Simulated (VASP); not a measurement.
# H8C21 in VASP: notebook

Runs on H8C21. Level: LDA. Tasks: single point.

Program: VASP 6.6.1. These are calculated values, not measurements. Logs are shortened: lines on timing, memory, paths and dates and some standing lists are left out, and cuts for length are marked.

## (1) The cell of the first run

The cell holds a slab with vacuum, 29 atoms: a = 5.049 Å, b = 5.049 Å, c = 15.165 Å, α = 90.00°, β = 90.00°, γ = 90.00°.

## (2) Single point, LDA, collinear spin

INCAR reads:

```
SYSTEM = H8C21
ALGO = Normal
EDIFF = 1E-6
ENCUT = 520
GGA_COMPAT = .False.
ISIF = 2
ISMEAR = -1
ISPIN = 2
LASPH = .True.
LCHARG = .False.
LORBIT = 11
LREAL = .False.
LWAVE = .False.
MAGMOM = 0 0 0 0 0 0 0 0 0 0 0 0 0 0 0 0 0 0 0 0 0 0 0 0 0 0.07 0 0.07 -0.09
NBANDS = 70
NELM = 200
NELMDL = -8
PREC = Accurate
SIGMA = 0.02
```

KPOINTS reads:

```
k-points
0
Gamma
  2 2 1
  0 0 0
```

POSCAR reads:

```
H8C21
1.0
    5.0487420000      0.0000000000      0.0000000000
    0.0000000000      5.0487420000      0.0000000000
    0.0000000000      0.0000000000     15.1647000000
H C
8 21
Direct
    0.4277897346      0.0000000000      0.0659426167
    0.0722160095      0.0000000000      0.0659426167
    0.9277954786      0.0000000000      0.0659426167
    0.5722217535      0.0000000000      0.0659426167
    0.4277897346      0.5000057440      0.0659426167
    0.0722160095      0.5000057440      0.0659426167
    0.9277954786      0.5000057440      0.0659426167
    0.5722217535      0.5000057440      0.0659426167
    0.2500028720      0.0000000000      0.1077963956
    0.7500086160      0.0000000000      0.1077963956
    0.2500028720      0.5000057440      0.1077963956
    0.7500086160      0.5000057440      0.1077963956
    0.2500028720      0.2500028720      0.1666501810
    0.7500086160      0.2500028720      0.1666501810
    0.2500028720      0.7500086160      0.1666501810
    0.7500086160      0.7500086160      0.1666501810
   -0.0157861107      0.2694928757      0.2232289462
    0.5052545763      0.2317408970      0.2206044300
    0.0013270633      0.7466018268      0.2295528431
    0.4866954976      0.7410955046      0.2297968308
   -0.0185194648      0.0296311438      0.2859601575
    0.4750094182     -0.0073285583      0.2858480550
   -0.0176083468      0.4872698981      0.2922840544
    0.4857843796      0.4831896738      0.2928247839
    0.2402182563      0.1110771753      0.3353643659
    0.7422641125      0.0161426351      0.3370788740
    0.2230060478      0.3889483757      0.3274182806
    0.7268345263      0.4159650067      0.3488166597
    0.6612736400      0.1897502388      0.4106246744
```

Potentials or basis: VASP PAW LDA potentials, release 64 (H, C).

Run with:

```bash
cat potpaw_LDA.64/H/POTCAR potpaw_LDA.64/C/POTCAR > POTCAR
mpirun -np 1 vasp_std > vasp.out
```

OUTCAR:

```text
SYSTEM = H8C21
   EDIFF = 1E-6
   ENCUT = 520
   ISIF = 2
   ISMEAR = -1
   ISPIN = 2
   LASPH = .True.
   LORBIT = 11
   LREAL = .False.
   NELM = 200
   NELMDL = -8
   PREC = Accurate

 ion  position               nearest neighbor table
   1  0.428  0.000  0.066-   4 0.73   9 1.10
   2  0.072  0.000  0.066-   3 0.73   9 1.10
   3  0.928  0.000  0.066-   2 0.73  10 1.10
   4  0.572  0.000  0.066-   1 0.73  10 1.10
   5  0.428  0.500  0.066-   8 0.73  11 1.10
   6  0.072  0.500  0.066-   7 0.73  11 1.10
   7  0.928  0.500  0.066-   6 0.73  12 1.10
   8  0.572  0.500  0.066-   5 0.73  12 1.10
   9  0.250  0.000  0.108-   2 1.10   1 1.10  15 1.55  13 1.55
  10  0.750  0.000  0.108-   4 1.10   3 1.10  16 1.55  14 1.55
  11  0.250  0.500  0.108-   6 1.10   5 1.10  13 1.55  15 1.55
  12  0.750  0.500  0.108-   8 1.10   7 1.10  14 1.55  16 1.55
  13  0.250  0.250  0.167-  18 1.53  11 1.55   9 1.55  17 1.60
  14  0.750  0.250  0.167-  17 1.46  18 1.48  12 1.55  10 1.55
[... 8 lines left out ...]
  23  0.982  0.487  0.292-  27 1.42  17 1.52  28 1.59  19 1.62
  24  0.486  0.483  0.293-  27 1.50  28 1.52  20 1.62  18 1.68
  25  0.240  0.111  0.335-  27 1.41  22 1.53  21 1.56
  26  0.742  0.016  0.337-  21 1.44  29 1.48  22 1.56  28 2.03
  27  0.223  0.389  0.327-  25 1.41  23 1.42  24 1.50
  28  0.727  0.416  0.349-  29 1.51  24 1.52  23 1.59  26 2.03
  29  0.661  0.190  0.411-  26 1.48  28 1.51

  LATTYP: Found a simple tetragonal cell.
 ALAT       =     5.0487420000
 C/A-ratio  =     3.0036591293

  Lattice vectors:

 A1 = (   5.0487420000,   0.0000000000,   0.0000000000)
 A2 = (   0.0000000000,   5.0487420000,   0.0000000000)
 A3 = (   0.0000000000,   0.0000000000,  15.1647000000)

Analysis of symmetry for initial positions (statically):
=====================================================================
 Subroutine PRICEL returns:
 Original cell was already a primitive cell.

 Routine SETGRP: Setting up the symmetry group for a
 simple tetragonal supercell.

 Subroutine GETGRP returns: Found  1 space group operations
 (whereof  1 operations were pure point group operations)
 out of a pool of 16 trial point group operations.

The static configuration has the point symmetry C_1 .

Analysis of symmetry for dynamics (positions and initial velocities):
=====================================================================
 Subroutine PRICEL returns:
 Original cell was already a primitive cell.

 Routine SETGRP: Setting up the symmetry group for a
 simple tetragonal supercell.

 Subroutine GETGRP returns: Found  1 space group operations
 (whereof  1 operations were pure point group operations)
 out of a pool of 16 trial point group operations.

The dynamic configuration has the point symmetry C_1 .

Analysis of structural, dynamic, and magnetic symmetry:
=====================================================================
 Subroutine PRICEL returns:
 Original cell was already a primitive cell.

 Routine SETGRP: Setting up the symmetry group for a
 simple tetragonal supercell.

 Subroutine GETGRP returns: Found  1 space group operations
 (whereof  1 operations were pure point group operations)
 out of a pool of 16 trial point group operations.

The overall configuration has the point symmetry C_1 .

 Subroutine INISYM returns: Found  1 space group operations
 (whereof  1 operations are pure point group operations),
 and found     1 'primitive' translations

----------------------------------------------------------------------------------------

                                     Primitive cell

  volume of cell :     386.5451

  direct lattice vectors                    reciprocal lattice vectors
     5.048742000  0.000000000  0.000000000     0.198069143  0.000000000  0.000000000
     0.000000000  5.048742000  0.000000000     0.000000000  0.198069143  0.000000000
     0.000000000  0.000000000 15.164700000     0.000000000  0.000000000  0.065942617

  length of vectors
     5.048742000  5.048742000 15.164700000     0.198069143  0.198069143  0.065942617

  position of ions in fractional coordinates (direct lattice)
[... 95 lines left out ...]
   number of dos      NEDOS =    301   number of ions     NIONS =     29
   total plane-waves  NPLWV = 192000
   dimension x,y,z NGX =    40 NGY =   40 NGZ =  120
   dimension x,y,z NGXF=    80 NGYF=   80 NGZF=  240
   ions per type =               8  21
   NGX,Y,Z   is equivalent  to a cutoff of  13.17, 13.17, 13.16 a.u.
   NGXF,Y,Z  is equivalent  to a cutoff of  26.34, 26.34, 26.31 a.u.
 SYSTEM =  H8C21
   PREC   = accura    normal or accurate (medium, high low for compatibility)
   ISTART =      0    job   : 0-new  1-cont  2-samecut
   ICHARG =      2    charge: 1-file 2-atom 10-const
   ISPIN  =      2    spin polarized calculation?
   LNONCOLLINEAR =      F non collinear calculations
   LSORBIT =      F    spin-orbit coupling
   LASPH  =      T    aspherical Exc in radial PAW
[... 23 lines left out ...]
  volume/ion in A,a.u.               =      13.33        89.95
  Fermi-wavevector in a.u.,A,eV,Ry     =   1.014544  1.917209 14.004459  1.029299
  Thomas-Fermi vector in A             =   2.147777
   LORBIT       =     11    0 simple, 1 ext, 2 COOP (PROOUT), +10 PAW based schemes
   GGA     = CA    functional components
   LHFCALC =     F    Hartree Fock is set to
   AEXX    =    0.0000 exact exchange contribution
   IVDW    =     0    specifies the selected vdW correction
   LEPSILON=     F    determine dielectric tensor
   LRPA    =     F    only Hartree local field effects (RPA)
 spin polarized calculation
  energy-cutoff  :      520.00
  volume of cell :      386.55
 maximum number of plane-waves:     10429
 NGX is ok and might be reduce to    40

 number of electron      92.0000009 magnetization       0.0011221

 number of electron      92.0000009 magnetization      -0.0003695

 Free energy of the ion-electron system (eV)
  ---------------------------------------------------
  ext. energy  EPLUGINS =         0.00000000
  ---------------------------------------------------
  free energy    TOTEN  =      -214.62997868 eV

  energy without entropy =     -214.62825982  energy(sigma->0) =     -214.62911925

 E-fermi :   1.1693     XC(G=0):  -5.9228

 val. band max:        1.1030141027   @ k =   0.0000   0.5000   0.0000
 cond. band min:       1.2354102344   @ k =   0.0000   0.5000   0.0000
 fundamental gap:      0.1323961318
 Fermi energy:         1.1692597707

 spin component 1

 k-point     1 :       0.0000    0.0000    0.0000
  band No.  band energies     occupation
      1     -20.7996      1.00000
      2     -18.7110      1.00000
      3     -16.7615      1.00000
      4     -16.4118      1.00000
      5     -16.1113      1.00000
      6     -16.0257      1.00000
[... 233 lines left out ...]
     57       6.5055      0.00000
     58       7.1338      0.00000
 Fermi energy:         1.1692597707

 spin component 2

 k-point     1 :       0.0000    0.0000    0.0000
  band No.  band energies     occupation
      1     -20.7970      1.00000
      2     -18.7107      1.00000
      3     -16.7616      1.00000
      4     -16.4084      1.00000
      5     -16.1084      1.00000
      6     -16.0252      1.00000
[... 233 lines left out ...]
     57       6.4937      0.00000
     58       7.1324      0.00000
 [bands above 58 left out]

------------------------ aborting loop because EDIFF is reached ----------------------------------------

  FORCE on cell =-STRESS in cart. coord.  units (eV):
  Direction    XX          YY          ZZ          XY          YZ          ZX
  --------------------------------------------------------------------------------------
  -------------------------------------------------------------------------------------
  Total       67.6731385    -15.3414869    -15.7431705      0.1385478      5.4351111      7.1331921
  in kB      280.4960318    -63.5883942    -65.2533183      0.5742619     22.5278024     29.5661192
  external PRESSURE =      50.5514398 kB  Pullay stress =       0.0000000 kB

 VOLUME and BASIS-vectors are now :
 -----------------------------------------------------------------------------
  energy-cutoff  :      520.00
  volume of cell :      386.55
      direct lattice vectors                 reciprocal lattice vectors
     5.048742000  0.000000000  0.000000000     0.198069143  0.000000000  0.000000000
     0.000000000  5.048742000  0.000000000     0.000000000  0.198069143  0.000000000
     0.000000000  0.000000000 15.164700000     0.000000000  0.000000000  0.065942617

 POSITION                                       TOTAL-FORCE (eV/Angst)
 -----------------------------------------------------------------------------------
      2.15980      0.00000      1.00000        -8.949670     -0.002247      0.097253
      0.36460      0.00000      1.00000         9.009218     -0.092077      0.032289
      4.68420      0.00000      1.00000        -9.019032     -0.121709      0.003966
      2.88900      0.00000      1.00000         9.021144      0.028454      0.087227
      2.15980      2.52440      1.00000        -8.982374      0.092475     -0.012168
      0.36460      2.52440      1.00000         9.024881     -0.063624      0.051092
[... 21 lines left out ...]
      3.66960      2.10010      5.28970         0.096266     -0.124908     -0.093643
      3.33860      0.95800      6.22700         0.971286      1.061418     -2.279855
 -----------------------------------------------------------------------------------
    total drift:                                0.000205      0.000010      0.000597

  FREE ENERGIE OF THE ION-ELECTRON SYSTEM (eV)
  ---------------------------------------------------
  free  energy   TOTEN  =      -214.6299786823 eV

  energy  without entropy=     -214.6282598249  energy(sigma->0) =     -214.62911925

 total charge

# of ion       s       p       d       tot
------------------------------------------
    1        0.728   0.102   0.000   0.830
    2        0.728   0.102   0.000   0.830
    3        0.729   0.102   0.000   0.831
    4        0.729   0.102   0.000   0.831
    5        0.730   0.102   0.000   0.832
    6        0.730   0.102   0.000   0.831
[... 21 lines left out ...]
   28        0.846   1.566   0.000   2.411
   29        0.932   1.383   0.000   2.316
--------------------------------------------------
tot         23.418  36.771   0.000  60.189

 magnetization (x)

# of ion       s       p       d       tot
------------------------------------------
    1        0.000   0.000   0.000   0.000
    2       -0.000  -0.000   0.000  -0.000
    3       -0.000  -0.000   0.000  -0.000
    4        0.000   0.000   0.000   0.000
    5        0.000   0.000   0.000   0.000
    6        0.000  -0.000   0.000   0.000
[... 21 lines left out ...]
   28        0.002   0.011   0.000   0.013
   29       -0.001  -0.058   0.000  -0.059
--------------------------------------------------
tot          0.002  -0.001   0.000   0.002
```

It took 10 min on 1 thread of Oxide Virtual Turin-like, shared host; peak memory 0.43 GiB.

Results:

```
Free energy                                           : -214.6300 eV
Largest force                                         : 9.025 eV/Å
Band gap on the k mesh                                : 0.13 eV
Net moment                                            : 0.00 μB per cell
Site moments                                          : H +0.00, -0.00 (each value once); C +0.00, -0.00, -0.01, +0.06, +0.01, -0.06 (each value once) μB
Valence electrons inside the program's atomic spheres : H 0.83; C 2.68, 2.54, 2.64, 2.49, 2.60, 2.55, 2.44, 2.56, 2.53, 2.57, 2.52, 2.63, 2.41, 2.32 (each value once)
```

Forces in eV/Å, atoms in the order of the input:
```
H   -8.950 -0.002  0.097
H    9.009 -0.092  0.032
H   -9.019 -0.122  0.004
H    9.021  0.028  0.087
H   -8.982  0.092 -0.012
H    9.025 -0.064  0.051
H   -8.976 -0.025  0.098
H    9.007  0.098 -0.029
C   -0.482 -0.005  1.871
C    0.420 -0.244  1.596
C    0.215 -0.039  1.428
C   -0.507  0.235  1.422
C   -0.551  0.511 -1.946
C   -0.869  0.336 -3.183
C   -0.736 -1.166  0.218
C   -0.399 -0.515  0.795
C    0.735 -3.120 -0.848
C   -0.966  1.644  1.224
C   -1.442  1.638  0.614
C    0.637 -0.223  0.393
C    2.206 -2.680 -0.712
C    2.767  0.853  0.068
C   -1.699  0.722 -1.505
C   -0.333 -0.456 -1.704
C   -1.669  0.566 -1.141
C   -2.362  2.389  1.487
C    3.832 -1.297  1.968
C    0.096 -0.125 -0.094
C    0.971  1.061 -2.280
```

Levels at points of the mesh, in eV from the valence-band top:
Spin up:
```csv
k point,band 42,band 43,band 44,band 45,band 46,band 47,band 48,band 49,band 50,band 51
"(0.00, 0.00, 0.00)",-3.15,-2.49,-1.40,-0.98,-0.06,0.54,0.76,1.80,1.96,2.75
"(0.50, 0.00, 0.00)",-3.26,-3.17,-2.91,-1.80,-0.72,0.56,1.31,1.92,2.92,2.94
"(0.00, 0.50, 0.00)",-3.03,-2.26,-1.13,-0.91,0.00,0.13,0.57,0.73,2.50,2.59
"(0.50, 0.50, 0.00)",-3.85,-3.73,-2.71,-1.57,-0.47,0.21,0.69,1.21,3.43,3.46
```
Spin down:
```csv
k point,band 43,band 44,band 45,band 46,band 47,band 48,band 49,band 50
"(0.00, 0.00, 0.00)",-2.50,-1.40,-0.98,-0.12,0.47,0.76,1.80,2.05
"(0.50, 0.00, 0.00)",-3.17,-2.90,-1.81,-0.76,0.49,1.26,2.01,2.92
"(0.00, 0.50, 0.00)",-2.27,-1.13,-0.91,-0.08,0.20,0.57,0.71,2.50
"(0.50, 0.50, 0.00)",-3.74,-2.70,-1.58,-0.56,0.32,0.67,1.16,3.43
```

Caveat: the k points lie up to 0.62 Å⁻¹ apart; there is no dipole correction, which matters where the two faces differ.

## (3) Single point, LDA, collinear spin

INCAR reads:

```
ALGO = Normal ; EDIFF = 1E-6
ENCUT = 520 ; GGA_COMPAT = False
ISIF = 2 ; ISMEAR = -1
ISPIN = 2 ; LASPH = True
LCHARG = False ; LORBIT = 11
LREAL = False ; LWAVE = False
MAGMOM = 0 0 0 0 0 0 0 0 0 0 0 0 0 0 0 0 0 0 0 0 0 0 0 0 0 0.07 0 0.07 -0.09 ; NBANDS = 70
NELM = 200 ; NELMDL = -8
PREC = Accurate ; SIGMA = 0.02
```

KPOINTS reads:

```
k-points
0
Gamma
  2 2 1
```

POSCAR reads:

```
H8C21
1.0
    5.0487420000      0.0000000000      0.0000000000
    0.0000000000      5.0487420000      0.0000000000
    0.0000000000      0.0000000000     15.1647000000
H C
8 21
Direct
    0.4277897346      0.0000000000      0.0659426167
    0.0722160095      0.0000000000      0.0659426167
    0.9277954786      0.0000000000      0.0659426167
    0.5722217535      0.0000000000      0.0659426167
    0.4277897346      0.5000057440      0.0659426167
    0.0722160095      0.5000057440      0.0659426167
    0.9277954786      0.5000057440      0.0659426167
    0.5722217535      0.5000057440      0.0659426167
    0.2500028720      0.0000000000      0.1077963956
    0.7500086160      0.0000000000      0.1077963956
    0.2500028720      0.5000057440      0.1077963956
    0.7500086160      0.5000057440      0.1077963956
    0.2500028720      0.2500028720      0.1666501810
    0.7500086160      0.2500028720      0.1666501810
    0.2500028720      0.7500086160      0.1666501810
    0.7500086160      0.7500086160      0.1666501810
   -0.0174895053      0.2517260735      0.2224574176
    0.4973120037      0.2306119029      0.2238554010
    0.0041990658      0.7240615583      0.2369581990
    0.4842592472      0.7301620879      0.2301858922
   -0.0063976333      0.0059420743      0.2855842846
    0.4813674377     -0.0120227970      0.2830323053
   -0.0233523519      0.4738804241      0.2910509275
    0.4793669393      0.4831896738      0.2970055458
    0.2303147992      0.1168806011      0.3293042395
    0.7242794344      0.0253132364      0.3381867099
    0.2373462538      0.3843135577      0.3324826736
    0.7181392909      0.4168563179      0.3520016881
    0.6528755084      0.1987821917      0.4003046549
```

Potentials or basis: VASP PAW LDA potentials, release 64 (H, C).

Run with:

```bash
cat potpaw_LDA.64/H/POTCAR potpaw_LDA.64/C/POTCAR > POTCAR
mpirun -np 1 vasp_std > vasp.out
```

Wall time 13 min (1 thread of Oxide Virtual Turin-like, shared host); peak memory 0.42 GiB.

The run converged. Its results:

* Free energy: -214.5463 eV
* Largest force: 8.996 eV/Å
* Band gap on the k mesh: zero (filled and empty bands overlap)
* Net moment: 0.00 μB per cell
* Valence electrons inside the program's atomic spheres: H 0.83; C 2.67, 2.68, 2.54, 2.62, 2.51, 2.45, 2.59, 2.49, 2.53, 2.58, 2.57, 2.66 (each value once)

Forces on the atoms (eV/Å):
```
H   -8.885 -0.101  0.098
H    8.954 -0.076  0.007
H   -8.968 -0.118 -0.008
H    8.995 -0.067  0.038
H   -8.933  0.041 -0.009
H    8.973 -0.072  0.013
H   -8.954 -0.049  0.046
H    8.976  0.055 -0.033
C   -0.446 -0.101  2.182
C    0.213 -0.282  1.944
C    0.077  0.017  1.597
C   -0.237  0.261  1.673
C   -0.892  0.141 -1.717
C   -1.795 -0.312 -2.756
C   -0.701 -2.376  0.723
C   -0.365 -1.723  1.354
C    0.964 -1.284 -0.249
C    0.955  1.713 -1.221
C   -1.775  3.926 -2.478
C    0.941  1.662 -0.054
C   -1.776 -0.750  0.964
C    0.205  0.965  0.988
C    1.086 -0.543  0.120
C    1.751  0.371 -2.488
C    1.362 -2.963  0.423
C    2.014 -2.113 -1.143
C   -2.900  0.162  0.194
C    0.795  3.219 -2.097
C    0.366  0.393  1.889
```

Levels at points of the mesh, in eV from the Fermi level:
Spin up:
```tsv
k point	band 43	band 44	band 45	band 46	band 47	band 48	band 49	band 50
(0.00, 0.00, 0.00)	-2.58	-1.42	-0.97	0.01	0.78	0.94	1.69	1.79
(0.50, 0.00, 0.00)	-3.34	-2.99	-1.86	-0.57	0.88	1.27	1.74	2.75
(0.00, 0.50, 0.00)	-2.48	-1.15	-0.75	-0.12	-0.01	0.67	1.24	2.42
(0.50, 0.50, 0.00)	-3.80	-3.01	-1.72	-0.55	0.12	1.02	1.24	3.33
```
Spin down:
```csv
k point,band 42,band 43,band 44,band 45,band 46,band 47,band 48,band 49,band 50,band 51
"(0.00, 0.00, 0.00)",-3.30,-2.58,-1.42,-0.97,0.01,0.78,0.94,1.69,1.79,2.70
"(0.50, 0.00, 0.00)",-3.49,-3.34,-2.99,-1.86,-0.57,0.88,1.27,1.74,2.75,2.81
"(0.00, 0.50, 0.00)",-3.23,-2.48,-1.15,-0.75,-0.12,-0.01,0.67,1.24,2.42,2.52
"(0.50, 0.50, 0.00)",-3.88,-3.80,-3.01,-1.72,-0.55,0.13,1.02,1.24,3.33,3.38
```

Caveat: the k points lie up to 0.62 Å⁻¹ apart; there is no dipole correction, which matters where the two faces differ.
